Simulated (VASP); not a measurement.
# Ga18HN18 (a cell with a defect) in VASP: a series of runs

The runs below take Ga18HN18 (a cell with a defect) through single point, relaxation of the atoms, with PBE.

Program: VASP 6.6.1. These are calculated values, not measurements. Logs are shortened: lines on timing, memory, paths and dates and some standing lists are left out, and cuts for length are marked.

### Step 1. The cell of the first run

The cell holds a defect, 37 atoms: a = 7.653 Å, b = 7.653 Å, c = 7.653 Å, α = 78.22°, β = 78.22°, γ = 78.22°.

### Step 2. Single point, PBE, collinear spin (with an interstitial atom, then relaxed in part)

Contents of INCAR:

```
ALGO = Normal
EDIFF = 1E-6
ENCUT = 520
GGA = PE
ISIF = 2
ISMEAR = 0
ISPIN = 2
LASPH = True
LCHARG = False
LORBIT = 11
LREAL = Auto
LUSENCCL = False
LWAVE = False
MAGMOM = 0 0 0 0 0 0 0 0 0 0.1 0 0.1 0 0.1 0 0 0 0 0.1 0.1 0 0 0.1 0 0 0 0 0 0 0 0 0 0.1 0.1 0 0.1 0.1
NBANDS = 190
NELM = 150
PREC = Accurate
SIGMA = 0.01
```

Contents of KPOINTS:

```
Automatic mesh
0
Gamma
  2 2 2
  0.5 0.5 0.5
```

Contents of POSCAR:

```
Ga18HN18
1.0
   -0.0000000001      5.5743817708     -5.2431684095
    4.8275562239     -2.7871908853     -5.2431684095
   -4.8275562239     -2.7871908854     -5.2431684095
Ga N H
18 18 1
Direct
    0.9449431060      0.2791260533      0.2798797070
    0.2790441317      0.9449753194      0.2799252964
    0.9442337181      0.6096549856      0.9449544318
    0.6100540970      0.6099835908      0.2799785067
    0.2790820734      0.2791338561      0.9457682744
    0.9443183405      0.9442627698      0.6104883522
    0.6098054621      0.9442199644      0.9450258304
    0.2790905310      0.6100771840      0.6108604763
    0.6101084918      0.2791502412      0.6108667306
    0.8901301581      0.8901097230      0.2209259136
    0.2227345743      0.5553594407      0.2235570353
    0.8900441166      0.2204103182      0.8908002608
    0.5554249719      0.2227528387      0.2234815120
    0.2202742144      0.8901218430      0.8908446700
    0.8891547428      0.5559729342      0.5566214172
    0.5559551101      0.5559420379      0.8898722470
    0.2227278214      0.2228577829      0.5562273683
    0.5559407894      0.8891379204      0.5566511088
    0.8177080412      0.1555049799      0.1562112634
    0.1555766602      0.8177233910      0.1562193339
    0.8189956833      0.4845181251      0.8196774102
    0.4853271675      0.4853525575      0.1530592928
    0.1555132352      0.1553972640      0.8185467655
    0.8190130513      0.8190739807      0.4851304453
    0.4844480592      0.8190558810      0.8197638077
    0.1523511900      0.4853936843      0.4861447028
    0.4853216427      0.1523145482      0.4861025196
    0.0970618791      0.0970899347      0.4313688936
    0.4307877178      0.7634148287      0.4315707173
    0.0970170585      0.4305816425      0.0978087241
    0.7633368057      0.4307719517      0.4315382835
    0.4306293989      0.0969984407      0.0978264943
    0.0973948258      0.7611498328      0.7618941849
    0.7610037416      0.7610831234      0.0980783316
    0.4307630111      0.4307914633      0.7641592935
    0.7610633381      0.0972539180      0.7619441985
    0.9454829597      0.9455865995      0.9467831494
```

Potentials or basis: VASP PAW PBE potentials, release 64 (Ga_d, N, H).

Started as:

```console
$ cat potpaw_PBE.64/Ga_d/POTCAR potpaw_PBE.64/N/POTCAR potpaw_PBE.64/H/POTCAR > POTCAR
$ mpirun -np 1 vasp_std > vasp.out
```

OUTCAR:

```text
EDIFF = 1E-6
   ENCUT = 520
   GGA = PE
   ISIF = 2
   ISMEAR = 0
   ISPIN = 2
   LASPH = True
   LORBIT = 11
   LREAL = Auto
   NELM = 150
   PREC = Accurate

 ion  position               nearest neighbor table
   1  0.945  0.279  0.280-  19 1.96  31 1.96  30 1.97  28 1.97
   2  0.279  0.945  0.280-  20 1.96  29 1.96  28 1.97  32 1.97
   3  0.944  0.610  0.945-  30 1.97  21 1.97  33 1.98  34 1.98
   4  0.610  0.610  0.280-  34 1.96  31 1.96  29 1.96  22 1.97
   5  0.279  0.279  0.946-  23 1.96  35 1.96  30 1.97  32 1.97
   6  0.944  0.944  0.610-  28 1.97  24 1.97  33 1.97  36 1.98
[... 28 lines left out ...]
  35  0.431  0.431  0.764-   8 1.96   9 1.96   5 1.96  16 1.97
  36  0.761  0.097  0.762-   9 1.96   7 1.97   6 1.98  12 2.00
  37  0.945  0.946  0.947-

  LATTYP: Found a trigonal (rhomboedric) cell.
 ALAT       =     7.6527476828
 COS(alpha) =     0.2041157919

  Lattice vectors:

 A1 = (  -0.0000000001,   5.5743817708,  -5.2431684095)
 A2 = (   4.8275562239,  -2.7871908853,  -5.2431684095)
 A3 = (  -4.8275562239,  -2.7871908854,  -5.2431684095)

Analysis of symmetry for initial positions (statically):
=====================================================================
 Subroutine PRICEL returns:
 Original cell was already a primitive cell.

 Routine SETGRP: Setting up the symmetry group for a
 trigonal (rhombohedral) supercell.

 Subroutine GETGRP returns: Found  1 space group operations
 (whereof  1 operations were pure point group operations)
 out of a pool of 12 trial point group operations.

The static configuration has the point symmetry C_1 .

Analysis of symmetry for dynamics (positions and initial velocities):
=====================================================================
 Subroutine PRICEL returns:
 Original cell was already a primitive cell.

 Routine SETGRP: Setting up the symmetry group for a
 trigonal (rhombohedral) supercell.

 Subroutine GETGRP returns: Found  1 space group operations
 (whereof  1 operations were pure point group operations)
 out of a pool of 12 trial point group operations.

The dynamic configuration has the point symmetry C_1 .

Analysis of structural, dynamic, and magnetic symmetry:
=====================================================================
 Subroutine PRICEL returns:
 Original cell was already a primitive cell.

 Routine SETGRP: Setting up the symmetry group for a
 trigonal (rhombohedral) supercell.

 Subroutine GETGRP returns: Found  1 space group operations
 (whereof  1 operations were pure point group operations)
 out of a pool of 12 trial point group operations.

The overall configuration has the point symmetry C_1 .

 Subroutine INISYM returns: Found  1 space group operations
 (whereof  1 operations are pure point group operations),
 and found     1 'primitive' translations

----------------------------------------------------------------------------------------

                                     Primitive cell

  volume of cell :     423.2911

  direct lattice vectors                    reciprocal lattice vectors
    -0.000000000  5.574381771 -5.243168409    -0.000000000  0.119594727 -0.063574791
     4.827556224 -2.787190885 -5.243168409     0.103572072 -0.059797364 -0.063574791
    -4.827556224 -2.787190885 -5.243168409    -0.103572072 -0.059797364 -0.063574791

  length of vectors
     7.652747683  7.652747683  7.652747683     0.135442433  0.135442433  0.135442433

  position of ions in fractional coordinates (direct lattice)
     0.944943106  0.279126053  0.279879707
     0.279044132  0.944975319  0.279925296
     0.944233718  0.609654986  0.944954432
     0.610054097  0.609983591  0.279978507
     0.279082073  0.279133856  0.945768274
     0.944318340  0.944262770  0.610488352
[... 29 lines left out ...]
     0.761063338  0.097253918  0.761944198
     0.945482960  0.945586599  0.946783149

  ion indices of the primitive-cell ions
   primitive index   ion index
                 1           1
                 2           2
                 3           3
                 4           4
                 5           5
[... 53 lines left out ...]

 Subroutine IBZKPT returns following result:
 ===========================================

 Found      4 irreducible k-points:

 Following reciprocal coordinates:
            Coordinates               Weight
  0.250000  0.250000  0.250000      2.000000
 -0.250000  0.250000  0.250000      2.000000
  0.250000 -0.250000  0.250000      2.000000
  0.250000  0.250000 -0.250000      2.000000
   k-points           NKPTS =      4   k-points in BZ     NKDIM =      4   number of bands    NBANDS=    190
   number of dos      NEDOS =    301   number of ions     NIONS =     37
   total plane-waves  NPLWV = 216000
   dimension x,y,z NGX =    60 NGY =   60 NGZ =   60
   dimension x,y,z NGXF=   120 NGYF=  120 NGZF=  120
   ions per type =              18  18   1
   NGX,Y,Z   is equivalent  to a cutoff of  13.03, 13.03, 13.03 a.u.
   NGXF,Y,Z  is equivalent  to a cutoff of  26.07, 26.07, 26.07 a.u.
 SYSTEM =  unknown system
   PREC   = accura    normal or accurate (medium, high low for compatibility)
   ISTART =      0    job   : 0-new  1-cont  2-samecut
   ICHARG =      2    charge: 1-file 2-atom 10-const
   ISPIN  =      2    spin polarized calculation?
   LNONCOLLINEAR =      F non collinear calculations
   LSORBIT =      F    spin-orbit coupling
   LASPH  =      T    aspherical Exc in radial PAW
   ENCUT  =  520.0 eV  38.22 Ry    6.18 a.u.  14.23 14.23 14.23*2*pi/ulx,y,z
   NELM   =    150;   NELMIN=  2; NELMDL= -5     # of ELM steps
   EDIFF  = 0.1E-05   stopping-criterion for ELM
   LREAL  =      T    real-space projection
   EDIFFG = 0.1E-04   stopping-criterion for IOM
   NSW    =      0    number of steps for IOM
   IBRION =     -1    ionic relax: 0-MD 1-quasi-New 2-CG
   NFREE  =      0    steps in history (QN), initial steepest desc. (CG)
   ISIF   =      2    stress and relaxation
   ISYM   =      2    0-nonsym 1-usesym 2-fastsym
   POTIM  = 0.5000    time-step for ionic-motion
   TEBEG  =    0.0;   TEEND  =   0.0 temperature during run
   PSTRESS=    0.0 pullay stress
   NELECT =     325.0000    total number of electrons
   NUPDOWN=      -1.0000    fix difference up-down
   EMIN   =  10.00;   EMAX   =-10.00  energy-range for DOS
   EFERMI =   0.00;   METHOD = LEGACY
   ISMEAR =     0;   SIGMA  =   0.01  broadening in eV -4-tet -1-fermi 0-gaus
   EFERMI_NEDOS =   21; number of points for ismear=-14 and -15
   IALGO  =     38    algorithm
   IMIX   =      4    mixing-type and parameters
     AMIX     =   0.40;   BMIX     =  1.00
     AMIX_MAG =   1.60;   BMIX_MAG =  1.00
  volume/ion in A,a.u.               =      11.44        77.20
  Fermi-wavevector in a.u.,A,eV,Ry     =   1.499073  2.832838 30.575301  2.247221
  Thomas-Fermi vector in A             =   2.610750
   LORBIT       =     11    0 simple, 1 ext, 2 COOP (PROOUT), +10 PAW based schemes
   GGA     = PE    functional components
   LHFCALC =     F    Hartree Fock is set to
   AEXX    =    0.0000 exact exchange contribution
   IVDW    =     0    specifies the selected vdW correction
   LEPSILON=     F    determine dielectric tensor
   LRPA    =     F    only Hartree local field effects (RPA)
 spin polarized calculation
 Gauss-broadening in eV      SIGMA  =   0.01
  energy-cutoff  :      520.00
  volume of cell :      423.29
 maximum number of plane-waves:     11401
 NGX is ok and might be reduce to    60

 number of electron     325.0000086 magnetization       1.0000000

 Free energy of the ion-electron system (eV)
  ---------------------------------------------------
  ext. energy  EPLUGINS =         0.00000000
  ---------------------------------------------------
  free energy    TOTEN  =      -219.51207842 eV

  energy without entropy =     -219.51207842  energy(sigma->0) =     -219.51207842

 E-fermi :   5.5078     XC(G=0): -11.5562

 val. band max:        5.3890110319   @ k =   0.2500   0.2500  -0.2500
 cond. band min:       6.4060411137   @ k =   0.2500   0.2500   0.2500
 fundamental gap:      1.0170300819
 Fermi energy:         5.5078498592

 spin component 1

 k-point     1 :       0.2500    0.2500    0.2500
  band No.  band energies     occupation
      1     -10.5718      1.00000
      2     -10.0595      1.00000
      3     -10.0406      1.00000
      4     -10.0398      1.00000
      5      -9.9484      1.00000
      6      -9.8860      1.00000
[... 697 lines left out ...]
    173      10.3702      0.00000
    174      10.6600      0.00000
 Fermi energy:         5.5078498592

 spin component 2

 k-point     1 :       0.2500    0.2500    0.2500
  band No.  band energies     occupation
      1     -10.5389      1.00000
      2     -10.0294      1.00000
      3     -10.0205      1.00000
      4     -10.0197      1.00000
      5      -9.9312      1.00000
      6      -9.8615      1.00000
[... 697 lines left out ...]
    173      10.3886      0.00000
    174      10.6742      0.00000
 [bands above 174 left out]

------------------------ aborting loop because EDIFF is reached ----------------------------------------

  FORCE on cell =-STRESS in cart. coord.  units (eV):
  Direction    XX          YY          ZZ          XY          YZ          ZX
  --------------------------------------------------------------------------------------
  -------------------------------------------------------------------------------------
  Total        2.6698205      2.6613965      3.6130160     -0.0141254     -0.0021978     -0.0072174
  in kB       10.1054007     10.0735155     13.6754415     -0.0534653     -0.0083189     -0.0273182
  external PRESSURE =      11.2847859 kB  Pullay stress =       0.0000000 kB

 VOLUME and BASIS-vectors are now :
 -----------------------------------------------------------------------------
  energy-cutoff  :      520.00
  volume of cell :      423.29
      direct lattice vectors                 reciprocal lattice vectors
    -0.000000000  5.574381771 -5.243168409    -0.000000000  0.119594727 -0.063574791
     4.827556224 -2.787190885 -5.243168409     0.103572072 -0.059797364 -0.063574791
    -4.827556224 -2.787190885 -5.243168409    -0.103572072 -0.059797364 -0.063574791

 POSITION                                       TOTAL-FORCE (eV/Angst)
 -----------------------------------------------------------------------------------
     -0.00364      3.70942     -7.88546        -0.003958      0.008408      0.005988
      3.21057     -1.85853     -7.88544         0.008640      0.006779     -0.003999
     -1.61868      0.93053    -13.10186         0.004524     -0.003677     -0.010218
      1.59312      0.92018     -7.86484         0.019511     -0.003123     -0.002570
     -3.21822     -1.85833     -7.88564        -0.011788      0.007416      0.002032
      1.61131      0.93060    -13.10304         0.002347     -0.003709      0.008588
[... 29 lines left out ...]
     -3.20883      1.84771     -8.49530         0.023961      0.001390     -0.000335
     -0.00578     -0.00391    -14.87934         0.003698      0.002913     -0.007091
 -----------------------------------------------------------------------------------
    total drift:                               -0.007435     -0.004300      0.002286

  FREE ENERGIE OF THE ION-ELECTRON SYSTEM (eV)
  ---------------------------------------------------
  free  energy   TOTEN  =      -219.5120784157 eV

  energy  without entropy=     -219.5120784157  energy(sigma->0) =     -219.51207842

 total charge

# of ion       s       p       d       tot
------------------------------------------
    1        0.783   0.867  10.166  11.816
    2        0.783   0.867  10.166  11.816
    3        0.782   0.859  10.161  11.802
    4        0.786   0.869  10.165  11.820
    5        0.783   0.867  10.166  11.816
    6        0.782   0.859  10.161  11.802
[... 29 lines left out ...]
   36        1.231   2.486   0.000   3.717
   37        0.467   0.012   0.000   0.479
--------------------------------------------------
tot         36.624  60.520 182.956 280.099

 magnetization (x)

# of ion       s       p       d       tot
------------------------------------------
    1        0.000   0.001   0.001   0.003
    2        0.000   0.001   0.001   0.003
    3        0.000  -0.001  -0.000  -0.001
    4        0.004   0.010   0.002   0.016
    5        0.000   0.001   0.001   0.003
    6        0.000  -0.001  -0.000  -0.001
[... 29 lines left out ...]
   36        0.005   0.041   0.000   0.046
   37        0.272   0.002   0.000   0.274
--------------------------------------------------
tot          0.307   0.316   0.054   0.677
```

Run time: 4.7 min. Hardware: 1 × NVIDIA H100 80GB with 1 thread of AMD EPYC 7R13 (Zen 3), shared host; peak memory 1.7 GiB.

What came out:

| Quantity | Value |
| --- | --- |
| Free energy | -219.5121 eV |
| Pressure | 1.1 GPa |
| Largest force | 0.024 eV/Å |
| Band gap on the k mesh | 1.02 eV |
| Net moment | 1.00 μB per cell |
| Site moments | Ga +0.00, -0.00, +0.02, +0.01 (each value once); N +0.04, +0.00, +0.01, +0.05 (each value once); H +0.27 μB |
| Valence electrons inside the program's atomic spheres | Ga 11.82, 11.80, 11.79, 11.81 (each value once); N 3.73, 3.72 (each value once); H 0.48 |

Forces in eV/Å, atoms in the order of the input:
```
Ga  -0.004  0.008  0.006
Ga   0.009  0.007 -0.004
Ga   0.005 -0.004 -0.010
Ga   0.020 -0.003 -0.003
Ga  -0.012  0.007  0.002
Ga   0.002 -0.004  0.009
Ga   0.002 -0.016  0.013
Ga   0.005 -0.001 -0.018
Ga  -0.011  0.001  0.006
Ga  -0.007 -0.003 -0.007
Ga   0.011  0.000  0.002
Ga  -0.007  0.007 -0.003
Ga  -0.007 -0.003  0.006
Ga  -0.005  0.012 -0.010
Ga   0.004 -0.009  0.000
Ga   0.007 -0.010 -0.001
Ga  -0.012  0.008  0.009
Ga  -0.007 -0.004 -0.005
N    0.004 -0.002 -0.007
N   -0.009 -0.004  0.004
N    0.000  0.002  0.004
N   -0.005  0.000 -0.004
N    0.016 -0.010 -0.002
N   -0.006  0.004  0.000
N   -0.002  0.009  0.005
N    0.001 -0.001  0.005
N    0.007 -0.002 -0.011
N    0.002 -0.005 -0.005
N   -0.007  0.002  0.012
N    0.000 -0.003 -0.005
N   -0.003  0.003 -0.006
N    0.004 -0.007 -0.002
N   -0.004  0.007  0.019
N   -0.019  0.007  0.004
N    0.002  0.003  0.004
N    0.024  0.001  0.000
H    0.004  0.003 -0.007
```

Caveat: the cell differs from its parent crystal (with an interstitial atom, then relaxed in part).

[end of part 1 of 2]
